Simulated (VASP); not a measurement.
Here is a VASP 6.6.1 calculation.

The input INCAR:

```
SYSTEM = BaF2
PREC = Accurate ; ENCUT = 1350
EDIFF = 1E-6 ; ISMEAR = 0
SIGMA = 0.05 ; LREAL = .False.
LASPH = .True. ; NELM = 120
ALGO = Normal ; ISIF = 2
LWAVE = .False. ; LCHARG = .True.
GGA = PE ; LELF = .True.
LVHAR = .True. ; NBANDS = 19
GGA_COMPAT = .False.
```

File KPOINTS:

```
Automatic mesh
0
Gamma
  6 6 6
  0 0 0
```

Contents of POSCAR:

```
BaF2
1.0
    0.0000000000      3.0225487500      3.0225487500
    3.0225487500      0.0000000000      3.0225487500
    3.0225487500      3.0225487500      0.0000000000
Ba F
1 2
Direct
    0.0000000000      0.0000000000      0.0000000000
    0.2500000000      0.2500000000      0.2500000000
    0.7500000000      0.7500000000      0.7500000000
```

Potentials or basis: VASP PAW PBE potentials, release 64 (Ba_sv, F_h).

Command:

```bash
$ cat potpaw_PBE.64/Ba_sv/POTCAR potpaw_PBE.64/F_h/POTCAR > POTCAR
$ mpirun -np 1 vasp_std > vasp.out
```

(1) What does it give for the band gap on the k mesh?

(2) Predict the pressure.

Results:

(1) 7.13 eV (least direct gap 7.22 eV).

(2) 8.1 GPa.

Caveat: the cell differs from its parent crystal (strain -0.025 along x and y, -0.025 along z); the cell stands under pressure; spin-orbit coupling is left out, which moves the levels of the heavy elements.

Time and hardware: the PBE single point behind this (3 atoms in its input) took 68 s (wall time) on one MPI rank of AMD EPYC 7R13 (Zen 3). The host was shared, so the time is rough.
